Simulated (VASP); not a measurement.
# SiO2 (I-42d) in VASP: further runs, part 2 of 2

VASP 6.6.1. The steps go on from the part before.

## Step 4: Single point, r2SCAN

POSCAR reads:

```
SiO2
1.0
   -2.5429498631      2.5429498631      3.4586543989
    2.5429498631     -2.5429498631      3.4586543989
    2.5429498631      2.5429498631     -3.4586543989
Si O
2 4
Direct
    0.0000000000      0.0000000000      0.0000000000
    0.7500000000      0.2500000000      0.5000000000
    0.9731664815      0.6250000000      0.8481664815
    0.3750000000      0.2231664815      0.3481664815
    0.7768335185      0.1250000000      0.1518335185
    0.8750000000      0.0268335185      0.6518335185
```

INCAR.step1 reads:

```
  PREC = Accurate
  ENCUT = 520
  ISMEAR = 0
  SIGMA = 0.05
  LREAL = False
  LASPH = True
  NELM = 60
  NBANDS = 25
  GGA = PE
  ALGO = Normal
  EDIFF = 1E-4
  LWAVE = True
  LCHARG = False
```

INCAR.step2 reads:

```
  PREC = Accurate
  ENCUT = 520
  EDIFF = 1E-6
  ISMEAR = 0
  SIGMA = 0.05
  LREAL = False
  LASPH = True
  NELM = 60
  ALGO = Normal
  ISIF = 2
  LWAVE = False
  LCHARG = False
  METAGGA = R2SCAN
  LMIXTAU = True
  NBANDS = 25
  ISTART = 1
```

KPOINTS reads:

```
regular mesh
0
Gamma
  8 8 8
```

Potentials or basis: VASP PAW PBE potentials, release 64 (Si, O).

Command:

```console
> cat potpaw_PBE.64/Si/POTCAR potpaw_PBE.64/O/POTCAR > POTCAR
> cp INCAR.step1 INCAR
> mpirun -np 1 vasp_std > vasp.out
> cp INCAR.step2 INCAR
> mpirun -np 1 vasp_std > vasp.out
```

OUTCAR:

```text
PREC = Accurate
   ENCUT = 520
   EDIFF = 1E-6
   ISMEAR = 0
   LREAL = False
   LASPH = True
   NELM = 60
   ISIF = 2
   METAGGA = R2SCAN
   ISTART = 1

 ion  position               nearest neighbor table
   1  0.000  0.000  0.000-   3 1.62   4 1.62   5 1.62   6 1.62   2 3.08   2 3.08   2 3.08   2 3.08

   2  0.750  0.250  0.500-   3 1.62   4 1.62   5 1.62   6 1.62   1 3.08   1 3.08   1 3.08   1 3.08

   3  0.973  0.625  0.848-   1 1.62   2 1.62
   4  0.375  0.223  0.348-   1 1.62   2 1.62
   5  0.777  0.125  0.152-   1 1.62   2 1.62
   6  0.875  0.027  0.652-   1 1.62   2 1.62

  LATTYP: Found a body centered tetragonal cell.
 ALAT       =     5.0858997262
 C/A-ratio  =     1.3600953952

  Lattice vectors:

 A1 = (  -2.5429498631,   2.5429498631,   3.4586543989)
 A2 = (   2.5429498631,  -2.5429498631,   3.4586543989)
 A3 = (   2.5429498631,   2.5429498631,  -3.4586543989)

Analysis of symmetry for initial positions (statically):
=====================================================================
 Subroutine PRICEL returns:
 Original cell was already a primitive cell.

[... 183 lines left out ...]
 cond. band min:       5.6504280372   @ k =   0.0000   0.0000   0.0000
 fundamental gap:      6.5276258817
 Fermi energy:        -0.6302254357

 k-point     1 :       0.0000    0.0000    0.0000
  band No.  band energies     occupation
      1     -21.0342      2.00000
      2     -19.0499      2.00000
      3     -19.0499      2.00000
      4     -18.7869      2.00000
      5     -10.0937      2.00000
      6      -6.5157      2.00000
[... 661 lines left out ...]
     24      12.9961      0.00000
     25      13.8791      0.00000

 [... further k-points ...]

------------------------ aborting loop because EDIFF is reached ----------------------------------------

  FORCE on cell =-STRESS in cart. coord.  units (eV):
  Direction    XX          YY          ZZ          XY          YZ          ZX
  --------------------------------------------------------------------------------------
  -------------------------------------------------------------------------------------
  Total       -1.0906351     -1.0906351      1.3117368      0.0000000     -0.0000000      0.0000000
  in kB      -19.5320255    -19.5320255     23.4917039      0.0000000     -0.0000000      0.0000000
  external PRESSURE =      -5.1907824 kB  Pullay stress =       0.0000000 kB

 VOLUME and BASIS-vectors are now :
 -----------------------------------------------------------------------------
  energy-cutoff  :      520.00
  volume of cell :       89.46
      direct lattice vectors                 reciprocal lattice vectors
    -2.542949863  2.542949863  3.458654399     0.000000000  0.196622044  0.144564892
     2.542949863 -2.542949863  3.458654399     0.196622044  0.000000000  0.144564892
     2.542949863  2.542949863 -3.458654399     0.196622044  0.196622044  0.000000000

 POSITION                                       TOTAL-FORCE (eV/Angst)
 -----------------------------------------------------------------------------------
      0.00000      0.00000      0.00000        -0.000000     -0.000000      0.000000
      0.00000      2.54295      1.72933        -0.000000     -0.000000     -0.000000
      1.27147      3.04221      2.59399        -0.000000     -0.113717      0.000000
      0.49926      1.27147      0.86466        -0.113717     -0.000000      0.000000
     -1.27147      2.04368      2.59399        -0.000000      0.113717     -0.000000
     -0.49926      3.81442      0.86466         0.113717      0.000000     -0.000000
 -----------------------------------------------------------------------------------
    total drift:                                0.000002      0.000002     -0.000002

  FREE ENERGIE OF THE ION-ELECTRON SYSTEM (eV)
  ---------------------------------------------------
  free  energy   TOTEN  =       -59.5184937058 eV

  energy  without entropy=      -59.5184937058  energy(sigma->0) =      -59.51849371
```

OSZICAR.step1:

```text
N       E                     dE             d eps       ncg     rms          rms(c)
DAV:   1     0.174227387248E+03    0.17423E+03   -0.16085E+04  2958   0.114E+03
DAV:   2    -0.418634209324E+02   -0.21609E+03   -0.20731E+03  4022   0.272E+02
DAV:   3    -0.537538264948E+02   -0.11890E+02   -0.11837E+02  3926   0.653E+01
DAV:   4    -0.538720890819E+02   -0.11826E+00   -0.11820E+00  3482   0.745E+00
DAV:   5    -0.538735597049E+02   -0.14706E-02   -0.14702E-02  3877   0.822E-01    0.207E+01
DAV:   6    -0.473920095239E+02    0.64816E+01   -0.20188E+01  3462   0.286E+01    0.102E+01
DAV:   7    -0.473983037656E+02   -0.62942E-02   -0.70323E-01  3880   0.455E+00    0.358E+00
DAV:   8    -0.473893318894E+02    0.89719E-02   -0.36732E-02  3741   0.159E+00    0.140E+00
DAV:   9    -0.473944006263E+02   -0.50687E-02   -0.22669E-02  3595   0.110E+00    0.277E-01
DAV:  10    -0.473958216836E+02   -0.14211E-02   -0.18251E-03  3093   0.262E-01    0.764E-02
DAV:  11    -0.473958117292E+02    0.99544E-05   -0.41645E-04  3744   0.145E-01
   1 F= -.47395812E+02 E0= -.47395812E+02  d E =-.476981E-16
```

Run time: 5.2 min. Hardware: 1 thread of AMD EPYC 9R45 (Zen 5), shared host; peak memory 0.27 GiB.

Results:

```yaml
Free_energy: -59.5185 eV
Pressure: -0.5 GPa
Largest_force: 0.114 eV/Å
Band_gap_on_the_k_mesh: 6.53 eV
```

Forces on the atoms (eV/Å):
```
Si   0.000  0.000  0.000
Si   0.000  0.000  0.000
O    0.000 -0.114  0.000
O   -0.114  0.000  0.000
O    0.000  0.114  0.000
O    0.114  0.000  0.000
```

Levels at points of the mesh, in eV from the valence-band top:
```
           k point  band 13  band 14  band 15  band 16  band 17  band 18  band 19  band 20
(0.00, 0.00, 0.00)    -1.48    -0.61     0.00     0.00     6.53     9.61    11.76    11.81
(0.50, 0.00, 0.00)    -1.51    -0.80    -0.41    -0.15     9.00     9.66    10.50    11.18
(0.50, 0.50, 0.00)    -0.96    -0.96    -0.26    -0.26     9.79     9.79    11.23    11.23
(0.50, 0.50, 0.50)    -1.46    -1.46    -0.43    -0.43     9.76     9.76    11.16    11.16
```

Caveat: the PAW data sets were made with another functional, which shifts forces and pressure a little.

## Step 5: Single point, r2SCAN

POSCAR: that of step 4 with these lines changed.

```diff
@@ -2,5 +2,5 @@
 1.0
-   -2.5429498631      2.5429498631      3.4586543989
-    2.5429498631     -2.5429498631      3.4586543989
-    2.5429498631      2.5429498631     -3.4586543989
+   -2.3959045471      2.3959045471      3.8962224086
+    2.3959045471     -2.3959045471      3.8962224086
+    2.3959045471      2.3959045471     -3.8962224086
 Si O
```

INCAR.step1 reads:

```
SYSTEM = SiO2
PREC = Accurate
ENCUT = 520
ISMEAR = 0
SIGMA = 0.05
LREAL = .FALSE.
LASPH = .TRUE.
NELM = 100
NBANDS = 25
GGA = PE
ALGO = Normal
EDIFF = 1E-4
LWAVE = .TRUE.
LCHARG = .FALSE.
```

INCAR.step2 reads:

```
SYSTEM = SiO2
PREC = Accurate
ENCUT = 520
EDIFF = 1E-7
ISMEAR = 0
SIGMA = 0.05
LREAL = .FALSE.
LASPH = .TRUE.
NELM = 100
ALGO = Normal
ISIF = 2
LWAVE = .FALSE.
LCHARG = .FALSE.
METAGGA = R2SCAN
LMIXTAU = .TRUE.
NBANDS = 25
ISTART = 1
```

KPOINTS reads:

```
regular mesh
0
G
  8 8 8
  0 0 0
```

Command:

```console
> cat potpaw_PBE.64/Si/POTCAR potpaw_PBE.64/O/POTCAR > POTCAR
> cp INCAR.step1 INCAR
> mpirun -np 1 vasp_std > vasp.out
> cp INCAR.step2 INCAR
> mpirun -np 1 vasp_std > vasp.out
```

Wall time 5.9 min (1 thread of AMD EPYC 9R45 (Zen 5), shared host); peak memory 0.27 GiB.

Results (log left out):

| Quantity | Value |
| --- | --- |
| Free energy | -59.4821 eV |
| Pressure | -0.5 GPa |
| Largest force | 0.104 eV/Å |
| Band gap on the k mesh | 6.38 eV |

Forces on the atoms (eV/Å):
```
Si   0.000  0.000  0.000
Si   0.000  0.000  0.000
O    0.000  0.104  0.000
O    0.104  0.000  0.000
O    0.000 -0.104  0.000
O   -0.104  0.000  0.000
```

Stress tensor (GPa, compression positive):
```
 1.66  0.00  0.00
 0.00  1.66  0.00
 0.00  0.00 -4.74
```

Levels at points of the mesh, in eV from the valence-band top:
```
           k point  band 12  band 13  band 14  band 15  band 16  band 17  band 18  band 19  band 20  band 21
(0.00, 0.00, 0.00)    -1.69    -1.69    -0.87     0.00     0.00     6.38     9.48    11.33    11.33    11.44
(0.50, 0.00, 0.00)    -1.75    -1.53    -0.85    -0.62    -0.12     8.86     9.38    10.43    10.96    12.01
(0.50, 0.50, 0.00)    -2.17    -1.04    -1.04    -0.46    -0.46     9.75     9.75    10.89    10.89    11.92
(0.50, 0.50, 0.50)    -2.26    -1.57    -1.57    -0.20    -0.20     9.32     9.32    10.95    10.95    12.85
```

Caveat: the stress differs along the axes, from -5 to 2 GPa; the PAW data sets were made with another functional, which shifts forces and pressure a little.

## Step 6: Single point, r2SCAN

POSCAR: that of step 5 with these lines changed.

```diff
@@ -2,5 +2,5 @@
 1.0
-   -2.3959045471      2.3959045471      3.8962224086
-    2.3959045471     -2.3959045471      3.8962224086
-    2.3959045471      2.3959045471     -3.8962224086
+   -2.5071288964      2.5071288964      3.5581924874
+    2.5071288964     -2.5071288964      3.5581924874
+    2.5071288964      2.5071288964     -3.5581924874
 Si O
```

INCAR.step1 reads:

```
SYSTEM = SiO2
ALGO = Normal
EDIFF = 1E-4
ENCUT = 520
GGA = PE
ISMEAR = 0
LASPH = .True.
LCHARG = .False.
LREAL = .False.
LWAVE = .True.
NBANDS = 25
NELM = 60
PREC = Accurate
SIGMA = 0.05
```

INCAR.step2 reads:

```
SYSTEM = SiO2
ALGO = Normal
EDIFF = 1E-6
ENCUT = 520
ISIF = 2
ISMEAR = 0
ISTART = 1
LASPH = .True.
LCHARG = .False.
LMIXTAU = .True.
LREAL = .False.
LWAVE = .False.
METAGGA = R2SCAN
NBANDS = 25
NELM = 60
PREC = Accurate
SIGMA = 0.05
```

KPOINTS reads:

```
k-points
0
Gamma
  8 8 8
  0 0 0
```

Potentials or basis: VASP PAW PBE potentials, release 64 (Si, O).

Command:

```console
> cat potpaw_PBE.64/Si/POTCAR potpaw_PBE.64/O/POTCAR > POTCAR
> cp INCAR.step1 INCAR
> mpirun -np 1 vasp_std > vasp.out
> cp INCAR.step2 INCAR
> mpirun -np 1 vasp_std > vasp.out
```

It took 4.5 min on 1 thread of AMD EPYC 9R45 (Zen 5), shared host; peak memory 0.27 GiB.

Results (log left out):

* Free energy: -59.5706 eV
* Pressure: 0.0 GPa
* Largest force: 0.051 eV/Å
* Band gap on the k mesh: 6.56 eV

Forces on the atoms (eV/Å):
```
Si   0.000  0.000  0.000
Si   0.000  0.000  0.000
O    0.000 -0.051  0.000
O   -0.051  0.000  0.000
O    0.000  0.051  0.000
O    0.051  0.000  0.000
```

Stress tensor (GPa, compression positive):
```
-0.78  0.00  0.00
 0.00 -0.78  0.00
 0.00  0.00  1.47
```

Levels at points of the mesh, in eV from the valence-band top:
```csv
k point,band 14,band 15,band 16,band 17,band 18,band 19
"(0.00, 0.00, 0.00)",-0.65,0.00,0.00,6.56,9.69,11.76
"(0.50, 0.00, 0.00)",-0.79,-0.45,-0.15,9.06,9.64,10.51
"(0.50, 0.50, 0.00)",-0.97,-0.30,-0.30,9.85,9.85,11.26
"(0.50, 0.50, 0.50)",-1.48,-0.37,-0.37,9.71,9.71,11.14
```

Caveat: the PAW data sets were made with another functional, which shifts forces and pressure a little. A k mesh can miss the band edges.

## Step 7: The runs side by side

```csv
cell,gap on the mesh (eV),pressure (GPa),largest force (eV/Å)
"a = 4.939 Å, angles 116.2, 116.2, 96.8°, 6 atoms",6.37,-2.2,0.26
"a = 5.280 Å, angles 127.7, 127.7, 77.1°, 6 atoms",5.99,-2.3,0.20
"a = 4.990 Å, angles 118.7, 118.7, 92.2°, 6 atoms",6.53,-0.5,0.11
"a = 5.163 Å, angles 124.7, 124.7, 82.0°, 6 atoms",6.38,-0.5,0.10
"a = 5.023 Å, angles 120.1, 120.1, 89.8°, 6 atoms",6.56,0.0,0.05
```

Alike in all rows: task single point; level r2SCAN; potentials or basis VASP PAW PBE potentials, release 64 (Si, O); no spin polarisation; k mesh 8 × 8 × 8; cutoff (eV) 520; smearing gaussian 0.05 eV.

Caveats: the PAW data sets were made with another functional, which shifts forces and pressure a little; the stress differs along the axes, from -5 to 3 GPa (at least some runs); the stress differs along the axes, from -12 to 3 GPa (at least some runs); the stress differs along the axes, from -5 to 2 GPa (at least some runs).

Total energies depend on the potentials used, so only differences within one code and one set of settings carry meaning.
